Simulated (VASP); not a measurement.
# SrGe2Mo2 (P4/mmm) in VASP: further runs

The runs below take SrGe2Mo2 through single point, relaxation of cell and atoms, with PBE.

Everything below comes from runs of VASP 6.6.1. Logs are shortened: lines on timing, memory, paths and dates and some standing lists are left out, and cuts for length are marked.

## 1. The cell of the first run

The structure is tetragonal, space group P4/mmm (No. 123). Conventional cell: a = 4.656 Å, b = 4.656 Å, c = 4.902 Å, α = 90.00°, β = 90.00°, γ = 90.00°. Sr (site symmetry 4/mmm) has 2 Ge at 2.45 Å within 3.2 Å. Within 3.1 Å of Ge (site symmetry 4/mmm) lie 4 Mo at 2.33 Å and 2 Sr at 2.45 Å. Ge (site symmetry 4/mmm) has 4 Mo at 2.33 Å within 3.1 Å. Within 3.1 Å of Mo (site symmetry mmm) lie 4 Ge at 2.33 Å.

The cell was generated, and may not be a known phase.

## 2. Single point, PBE

Contents of INCAR:

```
SYSTEM = SrGe2Mo2
PREC = Accurate
ENCUT = 520
EDIFF = 1E-7
ISMEAR = 0
SIGMA = 0.1
LREAL = .False.
LASPH = .True.
NELM = 60
ALGO = Normal
ISIF = 2
LWAVE = .False.
LCHARG = .False.
GGA = PE
NBANDS = 41
```

Contents of KPOINTS:

```
regular mesh
0
Gamma
  4 4 4
  0 0 0
```

Contents of POSCAR:

```
SrGe2Mo2
1.0
    4.6557132200      0.0000000000      0.0000000000
    0.0000000000      4.6557132200      0.0000000000
    0.0000000000      0.0000000000      4.9023677200
Sr Ge Mo
1 2 2
Direct
    0.5000000000      0.5000000000      0.0000000000
    0.5000000000      0.5000000000      0.5000000000
    0.0000000000      0.0000000000      0.5000000000
    0.0000000000      0.5000000000      0.5000000000
    0.5000000000      0.0000000000      0.5000000000
```

Potentials or basis: VASP PAW PBE potentials, release 64 (Sr_sv, Ge_d, Mo_sv).

The run is started by

```
cat potpaw_PBE.64/Sr_sv/POTCAR potpaw_PBE.64/Ge_d/POTCAR potpaw_PBE.64/Mo_sv/POTCAR > POTCAR
mpirun -np 1 vasp_std > vasp.out
```

OUTCAR:

```text
SYSTEM = SrGe2Mo2
   PREC = Accurate
   ENCUT = 520
   EDIFF = 1E-7
   ISMEAR = 0
   LREAL = .False.
   LASPH = .True.
   NELM = 60
   ISIF = 2
   GGA = PE

 ion  position               nearest neighbor table
   1  0.500  0.500  0.000-   2 2.45   2 2.45   5 3.38   4 3.38   4 3.38   5 3.38   5 3.38   5 3.38
                             4 3.38   4 3.38
   2  0.500  0.500  0.500-   4 2.33   5 2.33   5 2.33   4 2.33   1 2.45   1 2.45
   3  0.000  0.000  0.500-   4 2.33   5 2.33   4 2.33   5 2.33
   4  0.000  0.500  0.500-   2 2.33   3 2.33   3 2.33   2 2.33   5 3.29   5 3.29   5 3.29   5 3.29
                             1 3.38   1 3.38   1 3.38   1 3.38
   5  0.500  0.000  0.500-   2 2.33   3 2.33   2 2.33   3 2.33   4 3.29   4 3.29   4 3.29   4 3.29
                             1 3.38   1 3.38   1 3.38   1 3.38

  LATTYP: Found a simple tetragonal cell.
 ALAT       =     4.6557132200
 C/A-ratio  =     1.0529788860

  Lattice vectors:

 A1 = (   4.6557132200,   0.0000000000,   0.0000000000)
 A2 = (   0.0000000000,   4.6557132200,   0.0000000000)
 A3 = (   0.0000000000,   0.0000000000,   4.9023677200)

Analysis of symmetry for initial positions (statically):
=====================================================================
 Subroutine PRICEL returns:
 Original cell was already a primitive cell.

 Routine SETGRP: Setting up the symmetry group for a
 simple tetragonal supercell.

 Subroutine GETGRP returns: Found 16 space group operations
 (whereof 16 operations were pure point group operations)
 out of a pool of 16 trial point group operations.

The static configuration has the point symmetry D_4h.

Analysis of symmetry for dynamics (positions and initial velocities):
=====================================================================
 Subroutine PRICEL returns:
 Original cell was already a primitive cell.

 Routine SETGRP: Setting up the symmetry group for a
 simple tetragonal supercell.

 Subroutine GETGRP returns: Found 16 space group operations
 (whereof 16 operations were pure point group operations)
 out of a pool of 16 trial point group operations.

The dynamic configuration has the point symmetry D_4h.

 Subroutine INISYM returns: Found 16 space group operations
 (whereof 16 operations are pure point group operations),
 and found     1 'primitive' translations

----------------------------------------------------------------------------------------

                                     Primitive cell

  volume of cell :     106.2621

[... 90 lines left out ...]
   NSW    =      0    number of steps for IOM
   IBRION =     -1    ionic relax: 0-MD 1-quasi-New 2-CG
   NFREE  =      0    steps in history (QN), initial steepest desc. (CG)
   ISIF   =      2    stress and relaxation
   ISYM   =      2    0-nonsym 1-usesym 2-fastsym
   POTIM  = 0.5000    time-step for ionic-motion
   TEBEG  =    0.0;   TEEND  =   0.0 temperature during run
   PSTRESS=    0.0 pullay stress
   NELECT =      66.0000    total number of electrons
   NUPDOWN=      -1.0000    fix difference up-down
   EMIN   =  10.00;   EMAX   =-10.00  energy-range for DOS
   EFERMI =   0.00;   METHOD = LEGACY
   ISMEAR =     0;   SIGMA  =   0.10  broadening in eV -4-tet -1-fermi 0-gaus
   EFERMI_NEDOS =   21; number of points for ismear=-14 and -15
   IALGO  =     38    algorithm
   IMIX   =      4    mixing-type and parameters
     AMIX     =   0.40;   BMIX     =  1.00
     AMIX_MAG =   1.60;   BMIX_MAG =  1.00
  volume/ion in A,a.u.               =      21.25       143.42
  Fermi-wavevector in a.u.,A,eV,Ry     =   1.396787  2.639544 26.545138  1.951013
  Thomas-Fermi vector in A             =   2.520107
   LORBIT       =      0    0 simple, 1 ext, 2 COOP (PROOUT), +10 PAW based schemes
   GGA     = PE    functional components
   LHFCALC =     F    Hartree Fock is set to
   AEXX    =    0.0000 exact exchange contribution
   IVDW    =     0    specifies the selected vdW correction
   LEPSILON=     F    determine dielectric tensor
   LRPA    =     F    only Hartree local field effects (RPA)
 non-spin polarized calculation
 Gauss-broadening in eV      SIGMA  =   0.10
  energy-cutoff  :      520.00
  volume of cell :      106.26
 maximum number of plane-waves:      2904
 NGX is ok and might be reduce to    36

 number of electron      66.0000021 magnetization

 Free energy of the ion-electron system (eV)
  ---------------------------------------------------
  ext. energy  EPLUGINS =         0.00000000
  ---------------------------------------------------
  free energy    TOTEN  =       -26.43709801 eV

  energy without entropy =      -26.40075610  energy(sigma->0) =      -26.41892705

 E-fermi :   6.3504     XC(G=0): -10.6244

 val. band max:        6.3403031455   @ k =   0.2500   0.0000   0.0000
 cond. band min:       6.3543048730   @ k =   0.2500   0.0000   0.5000
 fundamental gap:      0.0140017276
 Fermi energy:         6.3504455424

 k-point     1 :       0.0000    0.0000    0.0000
  band No.  band energies     occupation
      1     -54.1329      2.00000
      2     -54.1050      2.00000
      3     -28.6607      2.00000
      4     -28.6607      2.00000
      5     -28.4698      2.00000
      6     -28.4640      2.00000
[... 781 lines left out ...]
     40       9.9974      0.00000
     41      12.0686      0.00000

------------------------ aborting loop because EDIFF is reached ----------------------------------------

  FORCE on cell =-STRESS in cart. coord.  units (eV):
  Direction    XX          YY          ZZ          XY          YZ          ZX
  --------------------------------------------------------------------------------------
  -------------------------------------------------------------------------------------
  Total       18.7834769     18.7834769     25.6081836      0.0000000      0.0000000      0.0000000
  in kB      283.2097767    283.2097767    386.1099834      0.0000000      0.0000000      0.0000000
  external PRESSURE =     317.5098456 kB  Pullay stress =       0.0000000 kB

 VOLUME and BASIS-vectors are now :
 -----------------------------------------------------------------------------
  energy-cutoff  :      520.00
  volume of cell :      106.26
      direct lattice vectors                 reciprocal lattice vectors
     4.655713220  0.000000000  0.000000000     0.214789862  0.000000000  0.000000000
     0.000000000  4.655713220  0.000000000     0.000000000  0.214789862  0.000000000
     0.000000000  0.000000000  4.902367720     0.000000000  0.000000000  0.203983066

 POSITION                                       TOTAL-FORCE (eV/Angst)
 -----------------------------------------------------------------------------------
      2.32786      2.32786      0.00000         0.000000      0.000000      0.000000
      2.32786      2.32786      2.45118         0.000000      0.000000      0.000000
      0.00000      0.00000      2.45118         0.000000      0.000000      0.000000
      0.00000      2.32786      2.45118         0.000000      0.000000      0.000000
      2.32786      0.00000      2.45118         0.000000      0.000000      0.000000
 -----------------------------------------------------------------------------------
    total drift:                                0.000000      0.000000      0.000000

  FREE ENERGIE OF THE ION-ELECTRON SYSTEM (eV)
  ---------------------------------------------------
  free  energy   TOTEN  =       -26.4370980089 eV

  energy  without entropy=      -26.4007560990  energy(sigma->0) =      -26.41892705
```

stdout:

```text
POSCAR found type information on POSCAR SrGeMo
 POSCAR found :  3 types and       5 ions
 scaLAPACK will be used
 LDA part: xc-table for (Slater+PW92), standard interpolation
 POSCAR, INCAR and KPOINTS ok, starting setup
 FFT: planning ... GRIDC
 FFT: planning ... GRID_SOFT
 FFT: planning ... GRID
 WAVECAR not read
 entering main loop
```

It took 98 s on 1 thread of AMD EPYC 7R13 (Zen 3), shared host; peak memory 0.21 GiB.

Results:

```yaml
Free_energy: -26.4371 eV
Pressure: 31.8 GPa
Band_gap_on_the_k_mesh: zero (bands 33 and 34 overlap by 1.02 eV)
```

Levels at points of the mesh, in eV from the Fermi level:
```tsv
k point	band 29	band 30	band 31	band 32	band 33	band 34	band 35	band 36	band 37	band 38
(0.00, 0.00, 0.00)	-1.87	-1.87	-1.03	-0.59	-0.07	0.32	0.32	1.78	2.33	2.51
(0.50, 0.00, 0.00)	-2.54	-1.71	-1.33	-1.22	-0.70	-0.46	2.48	2.53	3.07	3.10
(0.50, 0.50, 0.00)	-3.18	-2.50	-0.48	-0.48	0.56	0.76	1.57	1.57	1.76	1.76
(0.00, 0.00, 0.50)	-1.41	-1.41	-1.07	-0.11	-0.07	0.39	0.39	0.69	1.78	2.05
(0.50, 0.00, 0.50)	-2.97	-2.91	-0.79	-0.63	-0.15	0.39	1.01	1.66	2.04	2.09
(0.50, 0.50, 0.50)	-3.76	-3.76	-0.08	-0.08	0.32	0.71	1.70	1.70	1.96	1.96
```

Caveat: the stress differs along the axes, from 28 to 39 GPa.

## 3. Relaxation of cell and atoms, PBE

Contents of INCAR:

```
SYSTEM = SrGe2Mo2
PREC = Accurate ; ENCUT = 600
EDIFF = 1E-6 ; ISMEAR = 0
SIGMA = 0.1 ; LREAL = .FALSE.
LASPH = .TRUE. ; NELM = 80
ALGO = Normal ; ISIF = 3
LWAVE = .FALSE. ; LCHARG = .FALSE.
GGA = PE ; IBRION = 2
NSW = 90 ; EDIFFG = -0.04
```

Contents of KPOINTS:

```
Automatic mesh
0
G
  4 4 4
  0 0 0
```

POSCAR is that of step 2.

Potentials or basis: VASP PAW PBE potentials, release 64 (Sr_sv, Ge_d, Mo_sv).

The run is started by

```
cat potpaw_PBE.64/Sr_sv/POTCAR potpaw_PBE.64/Ge_d/POTCAR potpaw_PBE.64/Mo_sv/POTCAR > POTCAR
mpirun -np 1 vasp_std > vasp.out
```

OUTCAR:

```text
SYSTEM = SrGe2Mo2
   PREC = Accurate
   ENCUT = 600
   EDIFF = 1E-6
   ISMEAR = 0
   LREAL = .FALSE.
   LASPH = .TRUE.
   NELM = 80
   ISIF = 3
   GGA = PE
   IBRION = 2
   NSW = 90
   EDIFFG = -0.04

 ion  position               nearest neighbor table
   1  0.500  0.500  0.000-   2 2.45   2 2.45   5 3.38   4 3.38   4 3.38   5 3.38   5 3.38   5 3.38
                             4 3.38   4 3.38
   2  0.500  0.500  0.500-   4 2.33   5 2.33   5 2.33   4 2.33   1 2.45   1 2.45
   3  0.000  0.000  0.500-   4 2.33   5 2.33   4 2.33   5 2.33
   4  0.000  0.500  0.500-   2 2.33   3 2.33   3 2.33   2 2.33   5 3.29   5 3.29   5 3.29   5 3.29
                             1 3.38   1 3.38   1 3.38   1 3.38
   5  0.500  0.000  0.500-   2 2.33   3 2.33   2 2.33   3 2.33   4 3.29   4 3.29   4 3.29   4 3.29
                             1 3.38   1 3.38   1 3.38   1 3.38

  LATTYP: Found a simple tetragonal cell.
 ALAT       =     4.6557132200
 C/A-ratio  =     1.0529788860

  Lattice vectors:

 A1 = (   4.6557132200,   0.0000000000,   0.0000000000)
 A2 = (   0.0000000000,   4.6557132200,   0.0000000000)
 A3 = (   0.0000000000,   0.0000000000,   4.9023677200)

Analysis of symmetry for initial positions (statically):
=====================================================================
 Subroutine PRICEL returns:
 Original cell was already a primitive cell.

 Routine SETGRP: Setting up the symmetry group for a
 simple tetragonal supercell.

 Subroutine GETGRP returns: Found 16 space group operations
 (whereof 16 operations were pure point group operations)
 out of a pool of 16 trial point group operations.

The static configuration has the point symmetry D_4h.

Analysis of symmetry for dynamics (positions and initial velocities):
=====================================================================
 Subroutine PRICEL returns:
 Original cell was already a primitive cell.

 Routine SETGRP: Setting up the symmetry group for a
 simple tetragonal supercell.

 Subroutine GETGRP returns: Found 16 space group operations
 (whereof 16 operations were pure point group operations)
 out of a pool of 16 trial point group operations.

The dynamic configuration has the point symmetry D_4h.

 Subroutine INISYM returns: Found 16 space group operations
 (whereof 16 operations are pure point group operations),
 and found     1 'primitive' translations

[... 92 lines left out ...]
   NELM   =     80;   NELMIN=  2; NELMDL= -5     # of ELM steps
   EDIFF  = 0.1E-05   stopping-criterion for ELM
   LREAL  =      F    real-space projection
   EDIFFG = -.4E-01   stopping-criterion for IOM
   NSW    =     90    number of steps for IOM
   IBRION =      2    ionic relax: 0-MD 1-quasi-New 2-CG
   NFREE  =      1    steps in history (QN), initial steepest desc. (CG)
   ISIF   =      3    stress and relaxation
   ISYM   =      2    0-nonsym 1-usesym 2-fastsym
   POTIM  = 0.5000    time-step for ionic-motion
   TEBEG  =    0.0;   TEEND  =   0.0 temperature during run
   PSTRESS=    0.0 pullay stress
   NELECT =      66.0000    total number of electrons
   NUPDOWN=      -1.0000    fix difference up-down
   EMIN   =  10.00;   EMAX   =-10.00  energy-range for DOS
   EFERMI =   0.00;   METHOD = LEGACY
   ISMEAR =     0;   SIGMA  =   0.10  broadening in eV -4-tet -1-fermi 0-gaus
   EFERMI_NEDOS =   21; number of points for ismear=-14 and -15
   IALGO  =     38    algorithm
   IMIX   =      4    mixing-type and parameters
     AMIX     =   0.40;   BMIX     =  1.00
     AMIX_MAG =   1.60;   BMIX_MAG =  1.00
  volume/ion in A,a.u.               =      21.25       143.42
  Fermi-wavevector in a.u.,A,eV,Ry     =   1.396787  2.639544 26.545138  1.951013
  Thomas-Fermi vector in A             =   2.520107
   LORBIT       =      0    0 simple, 1 ext, 2 COOP (PROOUT), +10 PAW based schemes
   GGA     = PE    functional components
   LHFCALC =     F    Hartree Fock is set to
   AEXX    =    0.0000 exact exchange contribution
   IVDW    =     0    specifies the selected vdW correction
   LEPSILON=     F    determine dielectric tensor
   LRPA    =     F    only Hartree local field effects (RPA)
 conjugate gradient relaxation of ions
 non-spin polarized calculation
 Gauss-broadening in eV      SIGMA  =   0.10
  energy-cutoff  :      600.00
  volume of cell :      106.26
 maximum number of plane-waves:      3567
 NGX is ok and might be reduce to    40

--------------------------------------- Ionic step        1  -------------------------------------------

 number of electron      66.0000014 magnetization

 Free energy of the ion-electron system (eV)
  ---------------------------------------------------
  ext. energy  EPLUGINS =         0.00000000
  ---------------------------------------------------
  free energy    TOTEN  =       -26.43727177 eV

  energy without entropy =      -26.40092996  energy(sigma->0) =      -26.41910087

 E-fermi :   6.3503     XC(G=0): -10.6244

 val. band max:        6.3401782325   @ k =   0.2500   0.0000   0.0000
 cond. band min:       6.3542047755   @ k =   0.2500   0.0000   0.5000
 fundamental gap:      0.0140265430
 Fermi energy:         6.3503292761
[... 1789 lines left out ...]
--------------------------------------- Ionic step        8  -------------------------------------------

 number of electron      66.0000019 magnetization

 Free energy of the ion-electron system (eV)
  ---------------------------------------------------
  ext. energy  EPLUGINS =         0.00000000
  ---------------------------------------------------
  free energy    TOTEN  =       -29.80902444 eV

  energy without entropy =      -29.76759270  energy(sigma->0) =      -29.78830857

 E-fermi :   3.9605     XC(G=0):  -9.0654

 val. band max:        3.9221027194   @ k =   0.5000   0.2500   0.5000
 cond. band min:       3.9854518658   @ k =   0.5000   0.2500   0.5000
 fundamental gap:      0.0633491464
 Fermi energy:         3.9604788094
[... 786 lines left out ...]
  FREE ENERGIE OF THE ION-ELECTRON SYSTEM (eV)
  ---------------------------------------------------
  free  energy   TOTEN  =       -29.8090244370 eV

  energy  without entropy=      -29.7675926956  energy(sigma->0) =      -29.78830857

 reached required accuracy - stopping structural energy minimisation
```

CONTCAR:

```text
SrGe2Mo2
   1.00000000000000
     4.9193370771135028    0.0000000000000000    0.0000000000000000
     0.0000000000000000    4.9193370771135028   -0.0000000000000000
     0.0000000000000000    0.0000000000000000    6.0713760649914068
  Sr              Ge              Mo
     1     2     2
Direct
     0.5000000000000000    0.5000000000000000    0.0000000000000000
     0.5000000000000000    0.5000000000000000    0.5000000000000000
     0.0000000000000000    0.0000000000000000    0.5000000000000000
     0.0000000000000000    0.5000000000000000    0.5000000000000000
     0.5000000000000000    0.0000000000000000    0.5000000000000000

  0.00000000E+00  0.00000000E+00  0.00000000E+00
  0.00000000E+00  0.00000000E+00  0.00000000E+00
  0.00000000E+00  0.00000000E+00  0.00000000E+00
  0.00000000E+00  0.00000000E+00  0.00000000E+00
  0.00000000E+00  0.00000000E+00  0.00000000E+00
```

Wall time 11 min (1 thread of AMD EPYC 7R13 (Zen 3), shared host); peak memory 0.27 GiB.

What came out:

| Item | Value |
| --- | --- |
| Free energy | -29.8090 eV |
| Relaxed volume | 29.39 Å³/atom |
| Relaxed cell | a = 4.919 Å, b = 4.919 Å, c = 6.071 Å, α = 90.00°, β = 90.00°, γ = 90.00° |
| Space group after relaxing (to 0.1 Å) | P4/mmm (No. 123) |
| Energy gained by relaxing | 674.4 meV/atom |
| Ionic steps | 8 |
| Pressure after relaxing | 0.0 GPa |
| Band gap on the k mesh | zero (bands 33 and 34 overlap by 0.94 eV) |

Step by step:
```csv
step,energy change (eV),largest force (eV/Å),pressure (GPa),volume (Å³)
1,0.0000,0.0000,31.73,106.26
2,-0.9155,0.0000,-11.14,184.84
3,-2.7288,0.0000,-1.69,141.41
4,-3.3610,0.0000,0.91,146.21
5,-3.3704,0.0000,0.45,145.75
6,-3.3702,0.0000,0.51,145.83
7,-3.3708,0.0000,-0.37,147.81
8,-3.3718,0.0000,0.02,146.93
```

Final structure:
```
Sr Ge Mo
1.0
     4.91934    0.00000    0.00000
     0.00000    4.91934    0.00000
     0.00000    0.00000    6.07138
Sr Ge Mo
1 2 2
Direct
  0.50000 0.50000 0.00000
  0.50000 0.50000 0.50000
  0.00000 0.00000 0.50000
  0.00000 0.50000 0.50000
  0.50000 0.00000 0.50000
```

Caveat: the volume moved by over 15 % at a fixed basis, so the end points are rough.

The gap in the log of VASP goes by the Fermi energy; the results here count the filled bands.